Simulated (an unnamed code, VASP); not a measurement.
# One calculation of NiCl3, two programs

```
CELL_PARAMETERS angstrom
3.12068 5.40518 0.00000
-3.12068 5.40518 0.00000
0.00000 0.00000 5.63230
ATOMIC_POSITIONS crystal
Cl 0.31000 0.69000 0.25000
Cl 0.31000 0.00000 0.75000
Cl 0.00000 0.31000 0.25000
Cl 0.69000 0.31000 0.75000
Cl 0.69000 0.00000 0.25000
Cl 0.00000 0.69000 0.75000
Ni 0.00000 0.00000 0.00000
Ni 0.00000 0.00000 0.50000
```

Alike in both runs: task relaxation of cell and atoms; functional LDA; k mesh 4 × 4 × 3; no spin polarisation.

|  | VASP | unnamed code |
| --- | --- | --- |
| version | VASP 6.6.1 | unnamed code |
| potentials or method | VASP PAW LDA potentials, release 64 (Cl, Ni), cutoff 600 eV | PAW plane waves |
| occupations | fermi-dirac, width 0.1 eV | fermi-dirac |
| valence electrons in the cell | 62 | 78 |

VASP gave:

| Property | Result |
| --- | --- |
| gap on the k mesh at the Fermi level, each at its own relaxed structure (eV) | none |
| relaxed volume (Å³/atom) | 19.11 |
| relaxed cell length with the largest relative difference (Å) | 5.681 |

Task: Which values does the unnamed code return?

Result: gap on the k mesh at the Fermi level, each at its own relaxed structure (eV): none; relaxed volume (Å³/atom): 19.17; relaxed cell length with the largest relative difference (Å): 5.690.

LDA's correlation is that of Perdew and Zunger in VASP and of Perdew and Wang (1992) in the unnamed code. A gap of «none» marks a metal or a gap that the smearing closes. VASP's potentials hold 62 valence electrons a cell and the unnamed code's 78, so a difference there can come from the potentials and not from the codes. The unnamed code's warnings: structure snapped to symmetry.

The k mesh is coarse, so the values compare programs but aren't converged. Noted on VASP's run: the volume moved by over 15 %.

How long it took:

|  | VASP | unnamed code |
| --- | --- | --- |
| wall time | not given | 33 s |
| run on | 1 core | 1 thread |
| processor | Intel Xeon Platinum 8175M (Skylake/Cascade Lake) | Arm Neoverse V1 |
| launch command | `mpirun -np 1 vasp_std > vasp.out` | `dft run input.yaml --threads 1 --pin off --max-ram 2560MiB --backend cpu --events-out ev --progress --plain --runs-dir out` |

Each run was timed once on a host shared with other jobs, which can slow it. The unnamed code's time covers its whole relaxation, of 6 steps. The unnamed code was a development build.
